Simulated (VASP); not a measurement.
A run of VASP 6.6.1 is set up as follows.

Contents of INCAR:

```
ALGO     = Normal         # electronic algorithm
DIPOL    = 0.5 0.5 0.500
EDIFF    = 1E-6           # SCF threshold, eV
ENCUT    = 400            # plane-wave cutoff, eV
GGA_COMPAT= False        
IDIPOL   = 3            
ISIF     = 2              # what is computed and relaxed
ISMEAR   = 0              # smearing method
LASPH    = True           # aspherical terms in the spheres
LCHARG   = False          # write CHGCAR
LDIPOL   = True         
LREAL    = False          # projectors in reciprocal space
LWAVE    = False          # write WAVECAR
NBANDS   = 16             # bands
NELM     = 120            # most SCF steps
NELMDL   = -8           
PREC     = Accurate       # precision mode
SIGMA    = 0.02           # smearing width, eV
```

The input KPOINTS:

```
k-points
0
Gamma
  9 9 1
```

POSCAR

```
GaP
1.0
    3.8263775517      0.0000000000      0.0000000000
   -1.9131887758      3.3137401642      0.0000000000
    0.0000000000      0.0000000000     28.0000000000
Ga P
1 1
Direct
    0.3333333333      0.6666666667      0.5061479254
    0.6666666667      0.3333333333      0.4938520746
```

Potentials or basis: VASP PAW LDA potentials, release 64 (Ga_d, P).

Command:

```bash
$ cat potpaw_LDA.64/Ga_d/POTCAR potpaw_LDA.64/P/POTCAR > POTCAR
$ mpirun -np 1 vasp_std > vasp.out
```

Question: Predict the band gap on the k mesh.

Answer: 1.88 eV (least direct gap 2.13 eV).

Run time: the LDA single point behind this (2 atoms in its input) took 2 min of wall time on one MPI rank of Intel Xeon (Emerald Rapids). The host was shared with other jobs, which can slow a run.
